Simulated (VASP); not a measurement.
The system is HfW2.

```xyz
6
Lattice="0.0000 3.7955 3.7955 3.7955 0.0000 3.7955 3.7955 3.7955 0.0000" Properties=species:S:1:pos:R:3 pbc="T T T"
Hf    3.7955    3.7955    3.7955
Hf    5.6932    5.6932    5.6932
W     0.9489    0.9489    0.9489
W     0.9489    2.8466    2.8466
W     2.8466    2.8466    0.9489
W     2.8466    0.9489    2.8466
```

| Item | Value |
| --- | --- |
| Program | VASP 6.6.1 |
| Task | relaxation of cell and atoms |
| Functional | PBEsol |
| Potentials or basis | VASP PAW PBE potentials, release 64 (Hf_pv, W_sv) |
| Cutoff | 600 eV |
| k mesh | 8 × 8 × 8 |
| Occupations | gaussian, width 0.1 eV |
| Spin | no spin polarisation |

At the start: pressure -4.3 GPa; volume 18.23 Å³/atom.

Problem. How do energy, volume and symmetry change on relaxing?

Solution. Over 4 steps the energy falls by 4.8 meV/atom and the volume is 17.88 Å³/atom (-1.9 %); space group Fd-3m (No. 227, to 0.1 Å) before and after.

Step by step:
| step | energy change (eV) | largest force (eV/Å) | pressure (GPa) | volume (Å³) |
| --- | --- | --- | --- | --- |
| 1 | 0.0000 | 0.0000 | -4.34 | 109.35 |
| 2 | 0.2020 | 0.0000 | 13.90 | 101.72 |
| 3 | -0.0286 | 0.0000 | -0.09 | 107.32 |
| 4 | -0.0286 | 0.0000 | 0.00 | 107.28 |

Final structure:
```
Hf W
1.0
     0.00000    3.77133    3.77133
     3.77133    0.00000    3.77133
     3.77133    3.77133    0.00000
Hf W
2 4
Direct
  0.50000 0.50000 0.50000
  0.75000 0.75000 0.75000
  0.12500 0.12500 0.12500
  0.62500 0.12500 0.12500
  0.12500 0.12500 0.62500
  0.12500 0.62500 0.12500
```

Caveat: the PAW data sets were made with another functional, which shifts forces and pressure a little.

The PBEsol cell relaxation behind this (6 atoms in its input) needed 19 min on one MPI rank of Intel Xeon Platinum 8259CL (Skylake/Cascade Lake). Launch command: `mpirun -np 1 vasp_std > vasp.out`. The host was shared with other jobs.
